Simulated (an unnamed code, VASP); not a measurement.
Two plane-wave programs on Na

```
Na
1.0
    -1.77040    1.77040    2.69915
     1.77040   -1.77040    2.69915
     1.77040    1.77040   -2.69915
Na
1
Direct
  0.00000 0.00000 0.00000
```

Alike in both runs: task single point; functional PBEsol; k mesh 16 × 16 × 16; occupations gaussian, width 0.15 eV; no spin polarisation.

|  | VASP | unnamed code |
| --- | --- | --- |
| version | VASP 6.6.1 | unnamed code |
| potentials or method | VASP PAW PBE potentials, release 64 (Na_pv) | scalar-relativistic, plane waves, PAW |
| plane-wave cutoff (eV) | 520 | 520 |
| valence electrons in the cell | 7 | 9 |

```tsv
	VASP	unnamed code	unnamed code less VASP
gap on the k mesh at the Fermi level (eV)	none	none	-
pressure (GPa)	0.6	0.6	+0.03
traceless stress, the component that is largest in VASP (GPa)	-0.22	-0.22	+0.001
```

VASP's potentials were made for PBE, not for PBEsol. A gap of «none» marks a metal or a gap that the smearing closes. The functional is the same, so the differences come from potentials, cutoffs and numerics. VASP's potentials hold 7 valence electrons a cell and the unnamed code's 9, so a difference there can come from the potentials and not from the codes.

Time and hardware:

|  | VASP | unnamed code |
| --- | --- | --- |
| wall time | not given | 6.4 s |
| run on | 1 core | 1 thread |
| processor | Intel Xeon 8259CL | Arm Neoverse V1 |
| launch command | `mpirun -np 1 vasp_std > vasp.out` | `dft run input.yaml --threads 1 --pin off --max-ram 2048MiB --backend cpu --events-out ev --progress --plain --runs-dir out` |

Each run was timed once on a shared host, so it is rough. A run may also have computed things that aren't shown. The unnamed code was a development build. These times show the scale of the cost.
